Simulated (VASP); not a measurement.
Write the native input for VASP 6.6.1 that does the following.

```
Task                   : relaxation of cell and atoms
Functional             : PBE
Potentials or basis    : VASP PAW PBE potentials, release 64 (Li_sv, Sn_d)
Cutoff                 : 600 eV
k mesh                 : 12 × 12 × 12
Occupations            : gaussian, width 0.1 eV
Spin                   : no spin polarisation
Dipole correction      : no
Further INCAR settings : ALGO = Normal; EDIFF = 1e-06; IBRION = 2; EDIFFG = -0.01; NSW = 100; ISIF = 3
```

The structure of Li2Sn lies in POSCAR:

```
Li2Sn
1.0
    0.0000000000      3.2702745997      3.2702745997
    3.2702745997      0.0000000000      3.2702745997
    3.2702745997      3.2702745997      0.0000000000
Li Sn
2 1
Direct
    0.2500000000      0.2500000000      0.2500000000
    0.7500000000      0.7500000000      0.7500000000
    0.0000000000      0.0000000000      0.0000000000
```

The input as run:

INCAR

```
  PREC = Accurate
  ENCUT = 600
  EDIFF = 1E-6
  ISMEAR = 0
  SIGMA = 0.1
  LREAL = False
  LASPH = True
  NELM = 80
  ALGO = Normal
  ISIF = 3
  LWAVE = False
  LCHARG = False
  GGA = PE
  IBRION = 2
  NSW = 100
  EDIFFG = -0.01
```

KPOINTS

```
Automatic mesh
0
Gamma
  12 12 12
```

Potentials or basis: VASP PAW PBE potentials, release 64 (Li_sv, Sn_d).

Command:

```bash
$ cat potpaw_PBE.64/Li_sv/POTCAR potpaw_PBE.64/Sn_d/POTCAR > POTCAR
$ mpirun -np 1 vasp_std > vasp.out
```

Results of the run:

* Relaxed volume: 23.38 Å³/atom
* Relaxed cell: a = 4.629 Å, b = 4.629 Å, c = 4.629 Å, α = 60.00°, β = 60.00°, γ = 60.00°
* Space group after relaxing (to 0.1 Å): Fm-3m (No. 225)
* Energy gained by relaxing: 0.0 meV/atom
* Ionic steps: 2
* Pressure after relaxing: 0.1 GPa
* Band gap on the k mesh: zero (bands 10 and 11 overlap by 2.89 eV)

Caveat: the cutoff is under 1.25 times the usual one of these potentials, so pressure, stress and relaxed cells hold a basis-set (Pulay) error; spin-orbit coupling is left out, which moves the levels of the heavy elements.

Wall time 2.3 min on 1 thread of Intel(R) Xeon(R) Platinum 8259CL CPU @ 2.50GHz (Skylake/Cascade Lake), on a shared host, peak memory 0.29 GiB.
